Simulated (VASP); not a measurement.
# CO2 (Pa-3) in VASP: notebook

The runs below take CO2 through single point, relaxation of cell and atoms, relaxation of the atoms, with PBE+D3(BJ).

Program: VASP 6.6.1. These are calculated values, not measurements. Logs are shortened: lines on timing, memory, paths and dates and some standing lists are left out, and cuts for length are marked.

## (1) The cell of the first run

Symmetry: Pa-3, No. 205, cubic system. Conventional cell: a = 5.152 Å, b = 5.152 Å, c = 5.152 Å, α = 90.00°, β = 90.00°, γ = 90.00°. C (site symmetry -3) has 2 O at 1.16 Å within 1.6 Å. O (site symmetry 3) has 1 C at 1.16 Å within 1.6 Å.

## (2) Single point, PBE+D3(BJ)

Input file INCAR:

```
  PREC = Accurate
  ENCUT = 520
  EDIFF = 1E-6
  ISMEAR = 0
  SIGMA = 0.02
  LREAL = F
  LASPH = T
  NELM = 60
  ALGO = Normal
  ISIF = 2
  LWAVE = F
  LCHARG = F
  GGA = PE
  IVDW = 12
  NBANDS = 44
```

Input file KPOINTS:

```
Automatic mesh
0
Gamma
  6 6 6
```

Input file POSCAR:

```
CO2
1.0
    5.1517661393      0.0000000000      0.0000000000
    0.0000000000      5.1517661393      0.0000000000
    0.0000000000      0.0000000000      5.1517661393
C O
4 8
Direct
    0.0000000000      0.0000000000      0.0000000000
    0.5000000000      0.0000000000      0.5000000000
    0.5000000000      0.5000000000      0.0000000000
    0.0000000000      0.5000000000      0.5000000000
    0.1305277931      0.1305277931      0.1305277931
    0.3694722069      0.8694722069      0.6305277931
    0.6305277931      0.3694722069      0.8694722069
    0.8694722069      0.6305277931      0.3694722069
    0.8694722069      0.8694722069      0.8694722069
    0.6305277931      0.1305277931      0.3694722069
    0.3694722069      0.6305277931      0.1305277931
    0.1305277931      0.3694722069      0.6305277931
```

Potentials or basis: VASP PAW PBE potentials, release 64 (C, O).

Run with:

```
$ cat potpaw_PBE.64/C/POTCAR potpaw_PBE.64/O/POTCAR > POTCAR
$ mpirun -np 1 vasp_std > vasp.out
```

OUTCAR:

```text
PREC = Accurate
   ENCUT = 520
   EDIFF = 1E-6
   ISMEAR = 0
   LREAL = F
   LASPH = T
   NELM = 60
   ISIF = 2
   GGA = PE
   IVDW = 12
 IVDW          = 12

 ion  position               nearest neighbor table
   1  0.000  0.000  0.000-   5 1.16   9 1.16
   2  0.500  0.000  0.500-   6 1.16  10 1.16
   3  0.500  0.500  0.000-   7 1.16  11 1.16
   4  0.000  0.500  0.500-   8 1.16  12 1.16
   5  0.131  0.131  0.131-   1 1.16
   6  0.369  0.869  0.631-   2 1.16
   7  0.631  0.369  0.869-   3 1.16
   8  0.869  0.631  0.369-   4 1.16
   9  0.869  0.869  0.869-   1 1.16
  10  0.631  0.131  0.369-   2 1.16
  11  0.369  0.631  0.131-   3 1.16
  12  0.131  0.369  0.631-   4 1.16

  LATTYP: Found a simple cubic cell.
 ALAT       =     5.1517661393

  Lattice vectors:

 A1 = (   5.1517661393,   0.0000000000,   0.0000000000)
 A2 = (   0.0000000000,   5.1517661393,   0.0000000000)
 A3 = (   0.0000000000,   0.0000000000,   5.1517661393)

Analysis of symmetry for initial positions (statically):
=====================================================================
 Subroutine PRICEL returns:
 Original cell was already a primitive cell.

 Routine SETGRP: Setting up the symmetry group for a
 simple cubic supercell.

 Subroutine GETGRP returns: Found 24 space group operations
 (whereof  6 operations were pure point group operations)
 out of a pool of 48 trial point group operations.

The static configuration has the point symmetry S_6 .
 The point group associated with its full space group is T_h .

Analysis of symmetry for dynamics (positions and initial velocities):
=====================================================================
 Subroutine PRICEL returns:
 Original cell was already a primitive cell.

 Routine SETGRP: Setting up the symmetry group for a
 simple cubic supercell.

 Subroutine GETGRP returns: Found 24 space group operations
 (whereof  6 operations were pure point group operations)
 out of a pool of 48 trial point group operations.

The dynamic configuration has the point symmetry S_6 .
 The point group associated with its full space group is T_h .

 Subroutine INISYM returns: Found 24 space group operations
 (whereof  6 operations are pure point group operations),
 and found     1 'primitive' translations

----------------------------------------------------------------------------------------

                                     Primitive cell

  volume of cell :     136.7315

  direct lattice vectors                    reciprocal lattice vectors
     5.151766139  0.000000000  0.000000000     0.194108190  0.000000000  0.000000000
     0.000000000  5.151766139  0.000000000     0.000000000  0.194108190  0.000000000
     0.000000000  0.000000000  5.151766139     0.000000000  0.000000000  0.194108190

  length of vectors
     5.151766139  5.151766139  5.151766139     0.194108190  0.194108190  0.194108190

  position of ions in fractional coordinates (direct lattice)
     0.000000000  0.000000000  0.000000000
     0.500000000  0.000000000  0.500000000
     0.500000000  0.500000000  0.000000000
     0.000000000  0.500000000  0.500000000
     0.130527793  0.130527793  0.130527793
     0.369472207  0.869472207  0.630527793
     0.630527793  0.369472207  0.869472207
     0.869472207  0.630527793  0.369472207
     0.869472207  0.869472207  0.869472207
     0.630527793  0.130527793  0.369472207
     0.369472207  0.630527793  0.130527793
     0.130527793  0.369472207  0.630527793

  ion indices of the primitive-cell ions
   primitive index   ion index
                 1           1
                 2           2
                 3           3
                 4           4
                 5           5
                 6           6
                 7           7
                 8           8
                 9           9
                10          10
                11          11
                12          12

----------------------------------------------------------------------------------------

 KPOINTS: Automatic mesh

Automatic generation of k-mesh.
 Grid dimensions read from file:
 generate k-points for:    6    6    6

 Generating k-lattice:

  Cartesian coordinates                     Fractional coordinates (reciprocal lattice)
     0.032351365  0.000000000  0.000000000     0.166666667  0.000000000  0.000000000
     0.000000000  0.032351365  0.000000000     0.000000000  0.166666667  0.000000000
     0.000000000  0.000000000  0.032351365     0.000000000  0.000000000  0.166666667

  Length of vectors
     0.032351365  0.032351365  0.032351365

  Shift w.r.t. Gamma in fractional coordinates (k-lattice)
     0.000000000  0.000000000  0.000000000

 Subroutine IBZKPT returns following result:
 ===========================================

 Found     24 irreducible k-points:

 Following reciprocal coordinates:
            Coordinates               Weight
  0.000000  0.000000  0.000000      1.000000
  0.166667  0.000000  0.000000      6.000000
  0.333333  0.000000  0.000000      6.000000
  0.500000  0.000000  0.000000      3.000000
  0.166667  0.166667  0.000000     12.000000
  0.333333  0.166667  0.000000     12.000000
[... 16 lines left out ...]
  0.500000  0.500000  0.333333      6.000000
  0.500000  0.500000  0.500000      1.000000
   k-points           NKPTS =     24   k-points in BZ     NKDIM =     24   number of bands    NBANDS=     44
   number of dos      NEDOS =    301   number of ions     NIONS =     12
   total plane-waves  NPLWV =  64000
   dimension x,y,z NGX =    40 NGY =   40 NGZ =   40
   dimension x,y,z NGXF=    80 NGYF=   80 NGZF=   80
   ions per type =               4   8
   NGX,Y,Z   is equivalent  to a cutoff of  12.91, 12.91, 12.91 a.u.
   NGXF,Y,Z  is equivalent  to a cutoff of  25.82, 25.82, 25.82 a.u.
 SYSTEM =  unknown system
   PREC   = accura    normal or accurate (medium, high low for compatibility)
   ISTART =      0    job   : 0-new  1-cont  2-samecut
   ICHARG =      2    charge: 1-file 2-atom 10-const
   ISPIN  =      1    spin polarized calculation?
   LNONCOLLINEAR =      F non collinear calculations
   LSORBIT =      F    spin-orbit coupling
   LASPH  =      T    aspherical Exc in radial PAW
   ENCUT  =  520.0 eV  38.22 Ry    6.18 a.u.   9.58  9.58  9.58*2*pi/ulx,y,z
   NELM   =     60;   NELMIN=  2; NELMDL= -5     # of ELM steps
   EDIFF  = 0.1E-05   stopping-criterion for ELM
   LREAL  =      F    real-space projection
   EDIFFG = 0.1E-04   stopping-criterion for IOM
   NSW    =      0    number of steps for IOM
   IBRION =     -1    ionic relax: 0-MD 1-quasi-New 2-CG
   NFREE  =      0    steps in history (QN), initial steepest desc. (CG)
   ISIF   =      2    stress and relaxation
   ISYM   =      2    0-nonsym 1-usesym 2-fastsym
   POTIM  = 0.5000    time-step for ionic-motion
   TEBEG  =    0.0;   TEEND  =   0.0 temperature during run
   PSTRESS=    0.0 pullay stress
   NELECT =      64.0000    total number of electrons
   NUPDOWN=      -1.0000    fix difference up-down
   EMIN   =  10.00;   EMAX   =-10.00  energy-range for DOS
   EFERMI =   0.00;   METHOD = LEGACY
   ISMEAR =     0;   SIGMA  =   0.02  broadening in eV -4-tet -1-fermi 0-gaus
   EFERMI_NEDOS =   21; number of points for ismear=-14 and -15
   IALGO  =     38    algorithm
   IMIX   =      4    mixing-type and parameters
     AMIX     =   0.40;   BMIX     =  1.00
     AMIX_MAG =   1.60;   BMIX_MAG =  1.00
  volume/ion in A,a.u.               =      11.39        76.89
  Fermi-wavevector in a.u.,A,eV,Ry     =   1.271097  2.402025 21.982763  1.615687
  Thomas-Fermi vector in A             =   2.404049
   LORBIT       =      0    0 simple, 1 ext, 2 COOP (PROOUT), +10 PAW based schemes
   GGA     = PE    functional components
   LHFCALC =     F    Hartree Fock is set to
   AEXX    =    0.0000 exact exchange contribution
   IVDW    =    12    specifies the selected vdW correction
   LEPSILON=     F    determine dielectric tensor
   LRPA    =     F    only Hartree local field effects (RPA)
 non-spin polarized calculation
 Gauss-broadening in eV      SIGMA  =   0.02
  energy-cutoff  :      520.00
  volume of cell :      136.73
 maximum number of plane-waves:      3743
 NGX is ok and might be reduce to    40

 number of electron      63.9999915 magnetization

 Free energy of the ion-electron system (eV)
  ---------------------------------------------------
  ext. energy  EPLUGINS =         0.00000000
  ---------------------------------------------------
  free energy    TOTEN  =       -91.20883108 eV

  energy without entropy =      -91.20883108  energy(sigma->0) =      -91.20883108

 E-fermi :  -1.6964     XC(G=0):  -9.1374

 val. band max:       -1.8753190282   @ k =   0.0000   0.0000   0.0000
 cond. band min:       5.2674222754   @ k =   0.0000   0.0000   0.0000
 fundamental gap:      7.1427413036
 Fermi energy:        -1.6964255260

 k-point     1 :       0.0000    0.0000    0.0000
  band No.  band energies     occupation
      1     -22.9849      2.00000
      2     -22.4726      2.00000
      3     -22.4726      2.00000
      4     -22.4726      2.00000
      5     -21.6407      2.00000
      6     -21.6407      2.00000
[... 36 lines left out ...]
     43       9.6989      0.00000
     44       9.6989      0.00000

 k-point     2 :       0.1667    0.0000    0.0000
  band No.  band energies     occupation
      1     -22.9553      2.00000
      2     -22.5140      2.00000
      3     -22.4723      2.00000
      4     -22.4723      2.00000
      5     -21.6367      2.00000
      6     -21.6344      2.00000
[... 1026 lines left out ...]
 k-point    24 :       0.5000    0.5000    0.5000
  band No.  band energies     occupation
      1     -22.6003      2.00000
      2     -22.6003      2.00000
      3     -22.6003      2.00000
      4     -22.6003      2.00000
      5     -21.6101      2.00000
      6     -21.6101      2.00000
[... 36 lines left out ...]
     43       8.3934      0.00000
     44       8.3934      0.00000

------------------------ aborting loop because EDIFF is reached ----------------------------------------

 Edisp (eV)   -1.13180

 E8    (eV) :    -0.2954

  FORCE on cell =-STRESS in cart. coord.  units (eV):
  Direction    XX          YY          ZZ          XY          YZ          ZX
  --------------------------------------------------------------------------------------
  -------------------------------------------------------------------------------------
  Total       6.69469     6.69469     6.69469    -0.00000    -0.00000    -0.00000
  in kB      78.44628    78.44628    78.44628    -0.00000    -0.00000    -0.00000
  external pressure =       78.45 kB  Pullay stress =        0.00 kB

 VOLUME and BASIS-vectors are now :
 -----------------------------------------------------------------------------
  energy-cutoff  :      520.00
  volume of cell :      136.73
      direct lattice vectors                 reciprocal lattice vectors
     5.151766139  0.000000000  0.000000000     0.194108190  0.000000000  0.000000000
     0.000000000  5.151766139  0.000000000     0.000000000  0.194108190  0.000000000
     0.000000000  0.000000000  5.151766139     0.000000000  0.000000000  0.194108190

 POSITION                                       TOTAL-FORCE (eV/Angst)
 -----------------------------------------------------------------------------------
      0.00000      0.00000      0.00000         0.000000      0.000000      0.000000
      2.57588      0.00000      2.57588         0.000000      0.000000      0.000000
      2.57588      2.57588      0.00000         0.000000      0.000000      0.000000
      0.00000      2.57588      2.57588         0.000000      0.000000      0.000000
      0.67245      0.67245      0.67245         0.374048      0.374048      0.374048
      1.90343      4.47932      3.24833        -0.374048     -0.374048      0.374048
      3.24833      1.90343      4.47932         0.374048     -0.374048     -0.374048
      4.47932      3.24833      1.90343        -0.374048      0.374048     -0.374048
      4.47932      4.47932      4.47932        -0.374048     -0.374048     -0.374048
      3.24833      0.67245      1.90343         0.374048      0.374048     -0.374048
      1.90343      3.24833      0.67245        -0.374048      0.374048      0.374048
      0.67245      1.90343      3.24833         0.374048     -0.374048      0.374048
 -----------------------------------------------------------------------------------
    total drift:                               -0.000000      0.000000      0.000000

  FREE ENERGIE OF THE ION-ELECTRON SYSTEM (eV)
  ---------------------------------------------------
  free  energy   TOTEN  =       -92.3406352212 eV

  energy  without entropy=      -92.3406352212  energy(sigma->0) =      -92.34063522
```

Wall time 2.4 min (1 thread of Oxide Virtual Turin-like, shared host); peak memory 0.26 GiB.

Results:

```
Free energy                : -92.3406 eV
Pressure                   : 7.8 GPa
Largest force              : 0.648 eV/Å
Band gap on the k mesh     : 7.14 eV
Dispersion energy per atom : -0.094 eV
```

Forces on the atoms (eV/Å):
```
C    0.000  0.000  0.000
C    0.000  0.000  0.000
C    0.000  0.000  0.000
C    0.000  0.000  0.000
O    0.374  0.374  0.374
O   -0.374 -0.374  0.374
O    0.374 -0.374 -0.374
O   -0.374  0.374 -0.374
O   -0.374 -0.374 -0.374
O    0.374  0.374 -0.374
O   -0.374  0.374  0.374
O    0.374 -0.374  0.374
```

Caveat: the cell stands under pressure.

[end of part 1 of 3]
